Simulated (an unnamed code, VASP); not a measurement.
Ni: VASP beside the unnamed code

Contents of INCAR:

```
  ALGO = Normal
  EDIFF = 1E-7
  ENCUT = 520
  GGA = CA
  ISIF = 2
  ISMEAR = -1
  ISPIN = 2
  LASPH = True
  LCHARG = False
  LMAXMIX = 4
  LORBIT = 11
  LREAL = False
  LWAVE = False
  MAGMOM = 0.355
  NBANDS = 15
  NELM = 150
  PREC = Accurate
  SIGMA = 0.05
```

KPOINTS

```
k-points
0
Gamma
  18 18 18
```

The input POSCAR:

```
Ni
1.0
   -1.4137685611      1.4137685611      1.4137685611
    1.4137685611     -1.4137685611      1.4137685611
    1.4137685611      1.4137685611     -1.4137685611
Ni
1
Direct
    0.0000000000      0.0000000000      0.0000000000
```

Input for the unnamed code:

```yaml
crystal:
  lattice:
    - [-1.4137685611, 1.4137685611, 1.4137685611]
    - [1.4137685611, -1.4137685611, 1.4137685611]
    - [1.4137685611, 1.4137685611, -1.4137685611]
  atoms:
    - { symbol: Ni, position: [0.0, 0.0, 0.0], spin: 0.355 }
hamiltonian:
  xc: lda
  pseudopotentials:
    kind: paw
    paw:
      Ni: "pseudopotentials/Ni.paw"
basis:
  ecutwfc: 420
  fft_grid_basis: typed
kpoints:
  mp_grid: { grid: [18, 18, 18], shift: [0, 0, 0] }
magnetization:
  spin_polarized: true
scf:
  occupations: { method: fermi_dirac, width: 0.05 }
  lower_state_search: "off"
output:
  stress: true
```

Alike in both runs: task single point; functional LDA; k mesh 18 × 18 × 18; occupations fermi-dirac, width 0.05 eV; collinear spin.

|  | VASP | unnamed code |
| --- | --- | --- |
| version | VASP 6.6.1 | unnamed code |
| potentials or method | VASP PAW LDA potentials, release 64 (Ni), cutoff 520 eV | plane waves (420 eV) with PAW, scalar-relativistic |
| valence electrons in the cell | 10 | 18 |

|  | VASP | unnamed code | unnamed code less VASP |
| --- | --- | --- | --- |
| pressure (GPa) | -20.9 | -21.0 | -0.13 |
| net moment per atom (μB) | 0.54 | 0.56 | +0.024 |
| size of the moment on the site where the two differ most (μB) | 0.54 | 0.59 | +0.043 |

LDA's correlation is that of Perdew and Zunger in VASP and of Perdew and Wang (1992) in the unnamed code. Site moments also hang on the region over which each program counts them. VASP's potentials hold 10 valence electrons a cell and the unnamed code's 18, so a difference there can come from the potentials and not from the codes.

Cost of the runs:

- unnamed code: 2.1 s of wall time on 2 threads of an AMD EPYC 9R45 (Zen 5).

Each time is that of a single run on a host shared with other jobs, which can slow it. A run may also have computed things that aren't shown. The unnamed code was a development build. These times show the scale of the cost.
